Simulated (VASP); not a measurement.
Wanted: the native input for a VASP 6.6.1 run.

| Item | Value |
| --- | --- |
| Task | single point |
| Functional | r2SCAN |
| Potentials or basis | VASP PAW PBE potentials, release 64 (O, H, S) |
| Cutoff | 520 eV |
| k mesh | 1 × 1 × 1 |
| Occupations | fermi-dirac, width 0.05 eV |
| Spin | no spin polarisation |
| Dipole correction | no |
| Further INCAR settings | LREAL = Auto; ALGO = Normal; EDIFF = 1e-06; NBANDS = 60 |

System: H16SO10.

```
O H S
1.0
     6.79688    0.00000    0.00000
     0.00000    6.79688    0.00000
     0.00000    0.00000    6.79688
O H S
10 16 1
Direct
  0.19485 0.43976 0.84676
  0.37928 0.70151 0.08441
  0.19249 0.93650 0.82466
  0.45137 0.00140 0.35890
  0.72674 0.83457 0.60779
  0.82395 0.21142 0.87914
  0.77119 0.61240 0.17309
  0.13003 0.68739 0.48447
  0.97662 0.21841 0.31385
  0.71970 0.36024 0.52221
  0.18898 0.53313 0.73915
  0.08012 0.35599 0.85704
  0.32134 0.79220 0.97796
  0.34392 0.56729 0.04564
  0.16031 0.85345 0.70659
  0.25971 0.05004 0.78023
  0.33190 0.06918 0.33446
  0.47806 0.90866 0.25456
  0.61475 0.89417 0.54185
  0.70446 0.69661 0.58724
  0.79698 0.25523 0.74366
  0.83743 0.06849 0.86303
  0.85822 0.58187 0.05847
  0.64568 0.64799 0.11098
  0.00918 0.74596 0.43964
  0.21423 0.68312 0.36985
  0.77168 0.27585 0.33459
```

The input as run:

POSCAR

```
H16SO10
1.0
    6.7968840000      0.0000000000      0.0000000000
    0.0000000000      6.7968840000      0.0000000000
    0.0000000000      0.0000000000      6.7968840000
O H S
10 16 1
Direct
    0.1948539949      0.4397603372      0.8467556604
    0.3792767392      0.7015126343      1.0844086790
    0.1924852624      0.9365026680      0.8246572988
    0.4513685977      0.0013976993      0.3588997547
    0.7267447848      0.8345736076      0.6077932182
    0.8239510929      0.2114204097      0.8791381462
    0.7711916225      0.6123982696      0.1730940237
    0.1300301726      0.6873885151      0.4844720022
    0.9766239942      0.2184089062      0.3138496994
    0.7196974378      0.3602386035      0.5222098832
    0.1889836578      0.5331266504      0.7391475270
    0.0801249514      0.3559866551      0.8570397847
    0.3213384251      0.7922012499      0.9779628430
    0.3439223032      0.5672893638      1.0456409143
    0.1603087532      0.8534499044      0.7065884897
    0.2597072423      1.0500399889      0.7802251738
    0.3319020893      0.0691787590      0.3344620859
    0.4780572980     -0.0913359710      0.2545578238
    0.6147522894      0.8941744482      0.5418512365
    0.7044551592      0.6966133305      0.5872396822
    0.7969828527      0.2552346046      0.7436643026
    0.8374278566      0.0684872656      0.8630278227
    0.8582167946      0.5818695744      0.0584679686
    0.6456782255      0.6479881075      0.1109773243
    0.0091806775      0.7459594720      0.4396426362
    0.2142305209      0.6831218541      0.3698459471
    0.7716771391      0.2758469911      0.3345944995
```

INCAR.step1

```
ALGO = Normal
EDIFF = 1E-4
ENCUT = 520
GGA = PE
ISMEAR = -1
LASPH = True
LCHARG = False
LREAL = Auto
LWAVE = True
NBANDS = 60
NELM = 80
PREC = Accurate
SIGMA = 0.05
```

INCAR.step2

```
ALGO = Normal
EDIFF = 1E-6
ENCUT = 520
ISIF = 2
ISMEAR = -1
ISTART = 1
LASPH = True
LCHARG = False
LMIXTAU = True
LREAL = Auto
LWAVE = False
METAGGA = R2SCAN
NBANDS = 60
NELM = 80
PREC = Accurate
SIGMA = 0.05
```

KPOINTS

```
k-points
0
Gamma
  1 1 1
```

Potentials or basis: VASP PAW PBE potentials, release 64 (O, H, S).

Command:

```sh
$ cat potpaw_PBE.64/O/POTCAR potpaw_PBE.64/H/POTCAR potpaw_PBE.64/S/POTCAR > POTCAR
$ cp INCAR.step1 INCAR
$ mpirun -np 1 vasp_gam > vasp.out
$ cp INCAR.step2 INCAR
$ mpirun -np 1 vasp_gam > vasp.out
```

Results of the run:

| Quantity | Value |
| --- | --- |
| Pressure | -1.2 GPa |
| Largest force | 1.928 eV/Å |

Caveat: the k points lie up to 0.92 Å⁻¹ apart, too coarse for converged energies, forces and pressures; the PAW data sets were made with another functional, which shifts forces and pressure a little.

Wall time 4.5 min on 1 thread of Intel Xeon 8481C, on a shared host, peak memory 0.41 GiB.
